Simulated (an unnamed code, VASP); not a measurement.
Hg in VASP and in the unnamed code

```
CELL_PARAMETERS angstrom
-1.92888 1.92888 1.92888
1.92888 -1.92888 1.92888
1.92888 1.92888 -1.92888
ATOMIC_POSITIONS crystal
Hg 0.00000 0.00000 0.00000
```

Alike in both runs: task single point; functional PBE; k mesh 8 × 8 × 8; occupations gaussian, width 0.05 eV; no spin polarisation.

|  | VASP | unnamed code |
| --- | --- | --- |
| version | VASP 6.6.1 | unnamed code |
| potentials or method | VASP PAW PBE potentials, release 64 (Hg) | scalar-relativistic, plane waves, PAW |
| plane-wave cutoff (eV) | 500 | 420 |
| valence electrons in the cell | 12 | 20 |

|  | VASP | unnamed code | unnamed code less VASP |
| --- | --- | --- | --- |
| gap on the k mesh at the Fermi level (eV) | none | none | - |
| pressure (GPa) | 0.1 | 0.0 | -0.09 |

A gap of «none» marks a metal or a gap that the smearing closes. VASP's potentials hold 12 valence electrons a cell and the unnamed code's 20, so a difference there can come from the potentials and not from the codes.

Neither program's run includes spin-orbit coupling.
